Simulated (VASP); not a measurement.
Write the native input for VASP 6.6.1 that does the following.

* Task: single point
* Functional: PBEsol
* Potentials or basis: VASP PAW PBE potentials, release 64 (Se, Ta_pv)
* Cutoff: 400 eV
* k mesh: 12 × 12 × 1
* Occupations: gaussian, width 0.04 eV
* Spin: no spin polarisation
* Dipole correction: yes
* Further INCAR settings: ALGO = Normal; EDIFF = 1e-06; NBANDS = 18; NELMDL = -8

The structure of TaSe2 (n.b) lies in POSCAR:

```
TaSe2
1.0
    3.4583112490      0.0000000000      0.0000000000
   -1.7291556245      2.9949853958      0.0000000000
    0.0000000000      0.0000000000     25.5800000000
Se Ta
2 1
Direct
    0.3333333333      0.6666666667      0.5693372521
    0.3333333333      0.6666666667      0.6988028619
    0.6666666667      0.3333333333      0.6339981434
```

The input as run:

INCAR

```
SYSTEM = TaSe2
ALGO = Normal
DIPOL = 0.5 0.5 0.634
EDIFF = 1E-6
ENCUT = 400
GGA = PS
GGA_COMPAT = .FALSE.
IDIPOL = 3
ISIF = 2
ISMEAR = 0
LASPH = .TRUE.
LCHARG = .FALSE.
LDIPOL = .TRUE.
LREAL = .FALSE.
LWAVE = .FALSE.
NBANDS = 18
NELM = 120
NELMDL = -8
PREC = Accurate
SIGMA = 0.04
```

KPOINTS

```
k-points
0
G
  12 12 1
  0 0 0
```

Potentials or basis: VASP PAW PBE potentials, release 64 (Se, Ta_pv).

Run with:

```sh
$ cat potpaw_PBE.64/Se/POTCAR potpaw_PBE.64/Ta_pv/POTCAR > POTCAR
$ mpirun -np 1 vasp_std > vasp.out
```

Results of the run:

- Largest force: 0.057 eV/Å

Caveat: the PAW data sets were made with another functional, which shifts forces and pressure a little.

It took 2.9 min on 1 thread of Intel Xeon 8259CL (shared host), peak memory 0.3 GiB.
